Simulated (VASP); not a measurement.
Ta2B2O:

```
Ta B O
1.0
     3.53816    0.00000    0.00000
    -1.76908    3.06413    0.00000
     0.00000    0.00000    6.62475
Ta B O
2 2 1
Direct
  0.33333 0.66667 0.71230
  0.33333 0.66667 0.28770
  0.66667 0.33333 0.50000
  0.00000 0.00000 0.00000
  0.66667 0.33333 0.00000
```

The cell was generated, and may not be a known phase.

```yaml
Program: VASP 6.6.1
Task: relaxation of cell and atoms
Functional: PBE
Potentials_or_basis: VASP PAW PBE potentials, release 64 (Ta_pv, B, O)
Cutoff: 600 eV
k_mesh: 4 × 4 × 2
Occupations: gaussian, width 0.15 eV
Spin: no spin polarisation
```

At the start: pressure -29.7 GPa; volume 14.36 Å³/atom.

Task: How do energy, volume and symmetry change on relaxing?

Result: Over 6 steps the energy falls by 334.6 meV/atom and the volume is 11.49 Å³/atom (-20.0 %); space group P-6m2 (No. 187, to 0.1 Å) before and after.

The path:
```csv
step,energy change (eV),largest force (eV/Å),pressure (GPa),volume (Å³)
1,0.0000,0.2295,-29.69,71.82
2,0.0114,2.0840,61.55,47.52
3,-1.5983,1.0316,-0.42,58.08
4,-1.6002,1.0495,0.78,57.75
5,-1.6362,0.7168,0.73,57.19
6,-1.6731,0.0744,0.41,57.44
```

Final structure:
```xyz
5
Lattice="3.2319 0.0000 0.0000 -1.6159 2.7989 0.0000 0.0000 0.0000 6.3500" Properties=species:S:1:pos:R:3 pbc="T T T"
Ta    0.0000    1.8659    4.5559
Ta    0.0000    1.8659    1.7942
B     1.6159    0.9330    3.1750
B     0.0000    0.0000    0.0000
O     1.6159    0.9330    0.0000
```

Caveat: the k points lie up to 0.56 Å⁻¹ apart in the final cell; the volume moved by over 15 % at a fixed basis, so the end points are rough; the relaxation stopped at a loose force limit of 0.08 eV/Å, so its end isn't a converged minimum.

Cost: the PBE cell relaxation behind this (5 atoms in its input) took 2.1 min (wall time) on one MPI rank of Intel Xeon 8481C. The command was `mpirun -np 1 vasp_std > vasp.out`. The host was shared with other jobs, which can slow a run.
